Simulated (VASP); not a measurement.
# CoSi (CsCl type) (Pm-3m) in VASP: a series of runs

The runs below take CoSi (CsCl type) through single point, with PBE.

All numbers are computed with VASP 6.6.1; they aren't measurements. Logs are shortened: lines on timing, memory, paths and dates and some standing lists are left out, and cuts for length are marked.

## Step 1: The cell of the first run

The structure is cubic, space group Pm-3m (No. 221). The conventional cell has a = 2.436 Å, b = 2.436 Å, c = 2.436 Å, α = 90.00°, β = 90.00°, γ = 90.00°. Co (site symmetry m-3m) has 8 Si at 2.11 Å and 6 Co at 2.44 Å within 2.8 Å. Si (site symmetry m-3m) has 8 Co at 2.11 Å and 6 Si at 2.44 Å within 2.8 Å.

## Step 2: Single point, PBE

File INCAR:

```
ALGO = Normal ; EDIFF = 1E-6
ENCUT = 520 ; GGA = PE
ISIF = 2 ; ISMEAR = -1
LASPH = True ; LCHARG = False
LREAL = False ; LWAVE = False
NBANDS = 14 ; NELM = 80
PREC = Accurate ; SIGMA = 0.05
```

File KPOINTS:

```
k-points
0
Gamma
  16 16 16
```

File POSCAR:

```
CoSi
1.0
    2.4362277606      0.0000000000      0.0000000000
    0.0000000000      2.4362277606      0.0000000000
    0.0000000000      0.0000000000      2.4362277606
Co Si
1 1
Direct
    0.0000000000      0.0000000000      0.0000000000
    0.5000000000      0.5000000000      0.5000000000
```

Potentials or basis: VASP PAW PBE potentials, release 64 (Co, Si).

On the command line:

```sh
> cat potpaw_PBE.64/Co/POTCAR potpaw_PBE.64/Si/POTCAR > POTCAR
> mpirun -np 1 vasp_std > vasp.out
```

OUTCAR:

```text
EDIFF = 1E-6
   ENCUT = 520
   GGA = PE
   ISIF = 2
   ISMEAR = -1
   LASPH = True
   LREAL = False
   NELM = 80
   PREC = Accurate

 ion  position               nearest neighbor table
   1  0.000  0.000  0.000-   2 2.11   2 2.11   2 2.11   2 2.11   2 2.11   2 2.11   2 2.11   2 2.11

   2  0.500  0.500  0.500-   1 2.11   1 2.11   1 2.11   1 2.11   1 2.11   1 2.11   1 2.11   1 2.11

  LATTYP: Found a simple cubic cell.
 ALAT       =     2.4362277606

  Lattice vectors:

 A1 = (   2.4362277606,   0.0000000000,   0.0000000000)
 A2 = (   0.0000000000,   2.4362277606,   0.0000000000)
 A3 = (   0.0000000000,   0.0000000000,   2.4362277606)

Analysis of symmetry for initial positions (statically):
=====================================================================
 Subroutine PRICEL returns:
 Original cell was already a primitive cell.

 Routine SETGRP: Setting up the symmetry group for a
 simple cubic supercell.

 Subroutine GETGRP returns: Found 48 space group operations
 (whereof 48 operations were pure point group operations)
 out of a pool of 48 trial point group operations.

The static configuration has the point symmetry O_h .

Analysis of symmetry for dynamics (positions and initial velocities):
=====================================================================
 Subroutine PRICEL returns:
 Original cell was already a primitive cell.

 Routine SETGRP: Setting up the symmetry group for a
 simple cubic supercell.

 Subroutine GETGRP returns: Found 48 space group operations
 (whereof 48 operations were pure point group operations)
 out of a pool of 48 trial point group operations.

The dynamic configuration has the point symmetry O_h .

 Subroutine INISYM returns: Found 48 space group operations
 (whereof 48 operations are pure point group operations),
 and found     1 'primitive' translations

----------------------------------------------------------------------------------------

                                     Primitive cell

  volume of cell :      14.4595

  direct lattice vectors                    reciprocal lattice vectors
     2.436227761  0.000000000  0.000000000     0.410470653  0.000000000  0.000000000
     0.000000000  2.436227761  0.000000000     0.000000000  0.410470653  0.000000000
     0.000000000  0.000000000  2.436227761     0.000000000  0.000000000  0.410470653

  length of vectors
     2.436227761  2.436227761  2.436227761     0.410470653  0.410470653  0.410470653

  position of ions in fractional coordinates (direct lattice)
     0.000000000  0.000000000  0.000000000
     0.500000000  0.500000000  0.500000000

  ion indices of the primitive-cell ions
   primitive index   ion index
                 1           1
                 2           2

----------------------------------------------------------------------------------------

 KPOINTS: k-points

Automatic generation of k-mesh.
 Grid dimensions read from file:
 generate k-points for:   16   16   16

 Generating k-lattice:

  Cartesian coordinates                     Fractional coordinates (reciprocal lattice)
     0.025654416  0.000000000  0.000000000     0.062500000  0.000000000  0.000000000
     0.000000000  0.025654416  0.000000000     0.000000000  0.062500000  0.000000000
     0.000000000  0.000000000  0.025654416     0.000000000  0.000000000  0.062500000

  Length of vectors
     0.025654416  0.025654416  0.025654416

  Shift w.r.t. Gamma in fractional coordinates (k-lattice)
     0.000000000  0.000000000  0.000000000

 Subroutine IBZKPT returns following result:
 ===========================================

 Found    165 irreducible k-points:

 Following reciprocal coordinates:
            Coordinates               Weight
  0.000000  0.000000  0.000000      1.000000
  0.062500  0.000000  0.000000      6.000000
  0.125000  0.000000  0.000000      6.000000
  0.187500  0.000000  0.000000      6.000000
  0.250000  0.000000  0.000000      6.000000
  0.312500  0.000000  0.000000      6.000000
[... 16 lines left out ...]
  0.437500  0.125000  0.000000     24.000000
  0.500000  0.125000  0.000000     12.000000
 [... further k-points ...]
   k-points           NKPTS =    165   k-points in BZ     NKDIM =    165   number of bands    NBANDS=     14
   number of dos      NEDOS =    301   number of ions     NIONS =      2
   total plane-waves  NPLWV =   5832
   dimension x,y,z NGX =    18 NGY =   18 NGZ =   18
   dimension x,y,z NGXF=    36 NGYF=   36 NGZF=   36
   ions per type =               1   1
   NGX,Y,Z   is equivalent  to a cutoff of  12.28, 12.28, 12.28 a.u.
   NGXF,Y,Z  is equivalent  to a cutoff of  24.57, 24.57, 24.57 a.u.
 SYSTEM =  unknown system
   PREC   = accura    normal or accurate (medium, high low for compatibility)
   ISTART =      0    job   : 0-new  1-cont  2-samecut
   ICHARG =      2    charge: 1-file 2-atom 10-const
   ISPIN  =      1    spin polarized calculation?
   LNONCOLLINEAR =      F non collinear calculations
   LSORBIT =      F    spin-orbit coupling
   LASPH  =      T    aspherical Exc in radial PAW
   ENCUT  =  520.0 eV  38.22 Ry    6.18 a.u.   4.53  4.53  4.53*2*pi/ulx,y,z
   NELM   =     80;   NELMIN=  2; NELMDL= -5     # of ELM steps
   EDIFF  = 0.1E-05   stopping-criterion for ELM
   LREAL  =      F    real-space projection
   EDIFFG = 0.1E-04   stopping-criterion for IOM
   NSW    =      0    number of steps for IOM
   IBRION =     -1    ionic relax: 0-MD 1-quasi-New 2-CG
   NFREE  =      0    steps in history (QN), initial steepest desc. (CG)
   ISIF   =      2    stress and relaxation
   ISYM   =      2    0-nonsym 1-usesym 2-fastsym
   POTIM  = 0.5000    time-step for ionic-motion
   TEBEG  =    0.0;   TEEND  =   0.0 temperature during run
   PSTRESS=    0.0 pullay stress
   NELECT =      13.0000    total number of electrons
   NUPDOWN=      -1.0000    fix difference up-down
   EMIN   =  10.00;   EMAX   =-10.00  energy-range for DOS
   EFERMI =   0.00;   METHOD = LEGACY
   ISMEAR =    -1;   SIGMA  =   0.05  broadening in eV -4-tet -1-fermi 0-gaus
   EFERMI_NEDOS =   21; number of points for ismear=-14 and -15
   IALGO  =     38    algorithm
   IMIX   =      4    mixing-type and parameters
     AMIX     =   0.40;   BMIX     =  1.00
     AMIX_MAG =   1.60;   BMIX_MAG =  1.00
  volume/ion in A,a.u.               =       7.23        48.79
  Fermi-wavevector in a.u.,A,eV,Ry     =   1.580052  2.985865 33.967822  2.496564
  Thomas-Fermi vector in A             =   2.680338
   LORBIT       =      0    0 simple, 1 ext, 2 COOP (PROOUT), +10 PAW based schemes
   GGA     = PE    functional components
   LHFCALC =     F    Hartree Fock is set to
   AEXX    =    0.0000 exact exchange contribution
   IVDW    =     0    specifies the selected vdW correction
   LEPSILON=     F    determine dielectric tensor
   LRPA    =     F    only Hartree local field effects (RPA)
 non-spin polarized calculation
  energy-cutoff  :      520.00
  volume of cell :       14.46
 maximum number of plane-waves:       402
   NGX =  9   NGY =  9   NGZ =  9

 number of electron      12.9999999 magnetization

 Free energy of the ion-electron system (eV)
  ---------------------------------------------------
  ext. energy  EPLUGINS =         0.00000000
  ---------------------------------------------------
  free energy    TOTEN  =       -10.07398424 eV

  energy without entropy =      -10.06434048  energy(sigma->0) =      -10.06916236

 E-fermi :  20.4992     XC(G=0): -15.0953

 val. band max:       20.4918341812   @ k =   0.3750   0.3125   0.1250
 cond. band min:      20.5061214861   @ k =   0.5000   0.4375   0.3750
 fundamental gap:      0.0142873049
 Fermi energy:        20.4991961939

 k-point     1 :       0.0000    0.0000    0.0000
  band No.  band energies     occupation
      1       2.2543      2.00000
      2      13.6226      2.00000
      3      13.6226      2.00000
      4      18.2244      2.00000
      5      18.2244      2.00000
      6      18.2244      2.00000
      7      24.9625      0.00000
      8      24.9625      0.00000
      9      24.9625      0.00000
     10      29.2094      0.00000
     11      29.2094      0.00000
     12      41.3911      0.00000
     13      44.7656      0.00000
     14      44.7656      0.00000

 k-point     2 :       0.0625    0.0000    0.0000
  band No.  band energies     occupation
      1       2.3568      2.00000
      2      13.5959      2.00000
      3      13.6693      2.00000
      4      18.1128      2.00000
      5      18.1128      2.00000
      6      18.2356      2.00000
      7      24.3018      0.00000
      8      25.1458      0.00000
      9      25.1458      0.00000
     10      29.1117      0.00000
     11      29.8988      0.00000
     12      41.6309      0.00000
     13      43.7984      0.00000
     14      43.7984      0.00000

 k-point     3 :       0.1250    0.0000    0.0000
  band No.  band energies     occupation
      1       2.6620      2.00000
      2      13.4847      2.00000
      3      13.8056      2.00000
      4      17.8186      2.00000
      5      17.8186      2.00000
      6      18.2676      2.00000
      7      23.0348      0.00000
      8      25.6570      0.00000
      9      25.6570      0.00000
     10      28.8276      0.00000
     11      31.2645      0.00000
     12      42.0894      0.00000
     13      42.0894      0.00000
     14      42.3538      0.00000
[... 324 lines left out ...]
 k-point    23 :       0.4375    0.1250    0.0000
  band No.  band energies     occupation
      1       7.1185      2.00000
      2       9.6984      2.00000
      3      15.0784      2.00000
      4      15.8367      2.00000
      5      16.2701      2.00000
      6      18.1842      2.00000
      7      20.2381      1.98927
      8      26.1291      0.00000
      9      29.3243      0.00000
     10      31.2852      0.00000
     11      33.0028      0.00000
     12      34.0118      0.00000
     13      38.6034      0.00000
     14      41.2248      0.00000

 k-point    24 :       0.5000    0.1250    0.0000
  band No.  band energies     occupation
      1       7.9791      2.00000
      2       8.7926      2.00000
      3      15.2169      2.00000
      4      15.7170      2.00000
      5      16.2104      2.00000
      6      18.1975      2.00000
      7      20.2193      1.99262
      8      26.1601      0.00000
      9      29.5073      0.00000
     10      32.3165      0.00000
     11      32.5878      0.00000
     12      32.8941      0.00000
     13      39.0073      0.00000
     14      40.9501      0.00000

 [... further k-points ...]
[... 5 lines left out ...]
  --------------------------------------------------------------------------------------
  -------------------------------------------------------------------------------------
  Total       19.1559519     19.1559519     19.1559519      0.0000000      0.0000000     -0.0000000
  in kB     2122.5633305   2122.5633305   2122.5633305      0.0000000      0.0000000     -0.0000000
  external PRESSURE =    2122.5633305 kB  Pullay stress =       0.0000000 kB

 VOLUME and BASIS-vectors are now :
 -----------------------------------------------------------------------------
  energy-cutoff  :      520.00
  volume of cell :       14.46
      direct lattice vectors                 reciprocal lattice vectors
     2.436227761  0.000000000  0.000000000     0.410470653  0.000000000  0.000000000
     0.000000000  2.436227761  0.000000000     0.000000000  0.410470653  0.000000000
     0.000000000  0.000000000  2.436227761     0.000000000  0.000000000  0.410470653

 POSITION                                       TOTAL-FORCE (eV/Angst)
 -----------------------------------------------------------------------------------
      0.00000      0.00000      0.00000         0.000000      0.000000      0.000000
      1.21811      1.21811      1.21811         0.000000      0.000000      0.000000
 -----------------------------------------------------------------------------------
    total drift:                               -0.000000     -0.000000      0.000000

  FREE ENERGIE OF THE ION-ELECTRON SYSTEM (eV)
  ---------------------------------------------------
  free  energy   TOTEN  =       -10.0739842440 eV

  energy  without entropy=      -10.0643404798  energy(sigma->0) =      -10.06916236
```

Wall time 19 s (1 thread of Intel Xeon 8259CL, shared host); peak memory 0.15 GiB.

Results:

```yaml
Free_energy: -10.0740 eV
Pressure: 212.3 GPa
Band_gap_on_the_k_mesh: zero (an odd number of electrons rules out a gap without spin polarisation)
```

Caveat: the cell stands under pressure; the run has no spin polarisation.

## Step 3: Single point, PBE

File INCAR:

```
ALGO = Normal
EDIFF = 1E-6
ENCUT = 520
GGA = PE
ISIF = 2
ISMEAR = -1
LASPH = T
LCHARG = F
LREAL = F
LWAVE = F
NBANDS = 14
NELM = 100
PREC = Accurate
SIGMA = 0.05
```

KPOINTS is that of step 2.

File POSCAR:

```
CoSi
1.0
    2.4361022607      0.0000000000      0.0000000000
    0.0000000000      2.4361022607      0.0000000000
    0.0000000000      0.0000000000      2.4361022607
Co Si
1 1
Direct
    0.0000000000      0.0000000000      0.0000000000
    0.5000000000      0.5000000000      0.5000000000
```

Potentials or basis: VASP PAW PBE potentials, release 64 (Co, Si).

On the command line:

```sh
> cat potpaw_PBE.64/Co/POTCAR potpaw_PBE.64/Si/POTCAR > POTCAR
> mpirun -np 1 vasp_std > vasp.out
```

It took 21 s on 1 thread of Intel Xeon 8259CL, shared host; peak memory 0.15 GiB.

The run converged. Its results:

```yaml
Free_energy: -10.0710 eV
Pressure: 212.4 GPa
Band_gap_on_the_k_mesh: zero (an odd number of electrons rules out a gap without spin polarisation)
```

Levels at points of the mesh, in eV from the Fermi level:
```csv
k point,band 4,band 5,band 6,band 7,band 8,band 9,band 10,band 11
"(0.00, 0.00, 0.00)",-2.28,-2.28,-2.28,4.46,4.46,4.46,8.71,8.71
"(0.50, 0.00, 0.00)",-4.36,-4.36,-1.97,-0.24,5.77,11.02,11.02,12.44
"(0.50, 0.50, 0.00)",-6.57,-3.85,-3.85,-0.87,3.09,3.89,12.03,17.13
"(0.50, 0.50, 0.50)",-0.79,-0.79,0.70,0.70,0.70,1.36,5.71,5.71
```

Caveat: the cell stands under pressure; the run has no spin polarisation. Spin polarisation is off, so any magnetic state and its effect on volume and gap are missing.
